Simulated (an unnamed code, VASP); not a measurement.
**LiSn2 in VASP and in the unnamed code**

```
Li Sn
1.0
     4.92507    0.00000    0.00000
     0.00000    3.22908    0.00000
    -3.38420    0.00000    9.40010
Li Sn
2 4
Direct
  0.50000 0.99611 0.75000
  0.50000 0.00389 0.25000
  0.82343 0.49184 0.08798
  0.82343 0.50816 0.58798
  0.17657 0.50816 0.91202
  0.17657 0.49184 0.41202
```

Change from the starting cell: the structure that the rattled cell fell into.

Alike in both runs: task single point; functional PBE; k mesh 4 × 6 × 2; occupations gaussian, width 0.1 eV; no spin polarisation.

|  | VASP | unnamed code |
| --- | --- | --- |
| version | VASP 6.6.1 | unnamed code |
| potentials or method | VASP PAW PBE potentials, release 64 (Li_sv, Sn_d), cutoff 520 eV | scalar-relativistic, plane waves, PAW |
| valence electrons in the cell | 62 | 62 |

```csv
,VASP,unnamed code,unnamed code less VASP
gap on the k mesh at the Fermi level (eV),none,none,-
rms of the force components (eV/Å),0.131,0.132,+0.0003
```

Atom by atom the forces differ by 0.000 eV/Å (rms over components). A gap of «none» marks a metal or a gap that the smearing closes.

Noted on VASP's run: the cutoff is under 1.25 times that of the potentials, so the pressure is a little rough.

How long it took:

|  | VASP | unnamed code |
| --- | --- | --- |
| wall time | not given | 6.7 s |
| run on | 1 core | 1 thread |
| processor | Intel Xeon Platinum 8488C (Sapphire Rapids) | Arm Neoverse V2 |
| launch command | `mpirun -np 1 vasp_std > vasp.out` | `dft run input.yaml --threads 1 --pin off --max-ram 3072MiB --backend cpu --events-out ev --progress --plain --runs-dir out` |

Each run was timed once on a host shared with other jobs, which can slow it. A run may also have computed things that aren't shown. The unnamed code was a development build. These times show the scale of the cost.
